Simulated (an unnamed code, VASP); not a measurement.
One calculation of Al3Cu, two programs

POSCAR

```
Al3Cu
1.0
    2.7784054294      0.0000000000      0.0000000000
    0.0000000000      2.7784054294      0.0000000000
    0.0000000000      0.0000000000      7.5134034100
Al Cu
3 1
Direct
    0.0000000000      0.0000000000      0.5000000000
    0.5000000000      0.5000000000      0.2261155100
    0.5000000000      0.5000000000      0.7738844900
    0.0000000000      0.0000000000      0.0000000000
```

File INCAR.step1:

```
PREC = Accurate
ENCUT = 600
ISMEAR = 0
SIGMA = 0.1
LREAL = False
LASPH = True
NELM = 100
GGA = PE
ALGO = Normal
EDIFF = 1E-4
LWAVE = True
LCHARG = False
```

File INCAR.step2:

```
PREC = Accurate
ENCUT = 600
EDIFF = 1E-7
ISMEAR = 0
SIGMA = 0.1
LREAL = False
LASPH = True
NELM = 100
ALGO = Normal
ISIF = 3
LWAVE = False
LCHARG = False
METAGGA = R2SCAN
LMIXTAU = True
IBRION = 2
NSW = 80
EDIFFG = -0.01
ISTART = 1
```

File KPOINTS:

```
Automatic mesh
0
Gamma
  8 8 4
```

Input for the unnamed code:

```yaml
crystal:
  lattice:
    - [2.7784054294, 0.0, 0.0]
    - [0.0, 2.7784054294, 0.0]
    - [0.0, 0.0, 7.51340341]
  atoms:
    - { symbol: Al, position: [0.0, 0.0, 0.5] }
    - { symbol: Al, position: [0.5, 0.5, 0.22611551] }
    - { symbol: Al, position: [0.5, 0.5, 0.77388449] }
    - { symbol: Cu, position: [0.0, 0.0, 0.0] }
basis:
  ecutwfc: 500
kpoints:
  mp_grid: { grid: [8, 8, 4] }
hamiltonian:
  xc: r2scan
scf:
  occupations: { method: gaussian, width: 0.1 }
output:
  forces: true
  stress: true
  eigenvalues: true
relax:
  adjacent_minimum: "off"
  f_tol: 0.01
  max_steps: 60
  cell: { stress_tol: 0.05 }
```

Alike in both runs: task relaxation of cell and atoms; functional r2SCAN; k mesh 8 × 8 × 4; occupations gaussian, width 0.1 eV; no spin polarisation.

|  | VASP | unnamed code |
| --- | --- | --- |
| version | VASP 6.6.1 | unnamed code |
| potentials or method | VASP PAW PBE potentials, release 64 (Al, Cu) | scalar-relativistic, plane waves, PAW |
| plane-wave cutoff (eV) | 600 | 500 |
| valence electrons in the cell | 20 | 28 |

```tsv
	VASP	unnamed code	unnamed code less VASP
gap on the k mesh at the Fermi level, each at its own relaxed structure (eV)	none	none	-
relaxed volume (Å³/atom)	14.57	14.60	+0.033
relaxed length of the cell vector where the two differ most in proportion (Å)	2.768	2.770	+0.0023
```

VASP's potentials were made for PBE, not for r2SCAN. A gap of «none» marks a metal or a gap that the smearing closes. VASP's potentials hold 20 valence electrons a cell and the unnamed code's 28, so a difference there can come from the potentials and not from the codes.

Cost of the runs:

|  | unnamed code | VASP |
| --- | --- | --- |
| wall time | 107 s | not given |
| run on | 1 thread | 1 core |
| processor | Intel Xeon at 2.5 GHz (Skylake/Cascade Lake) | virtual AMD Turin |
| launch command | `dft run input.yaml --threads 1 --pin off --max-ram 2560MiB --backend cpu --events-out ev --progress --plain --runs-dir out` | `mpirun -np 1 vasp_std > vasp.out` |

Each run was timed once on a host shared with other jobs, which can slow it. The unnamed code's time covers its whole relaxation, of 6 steps. The unnamed code was a development build.
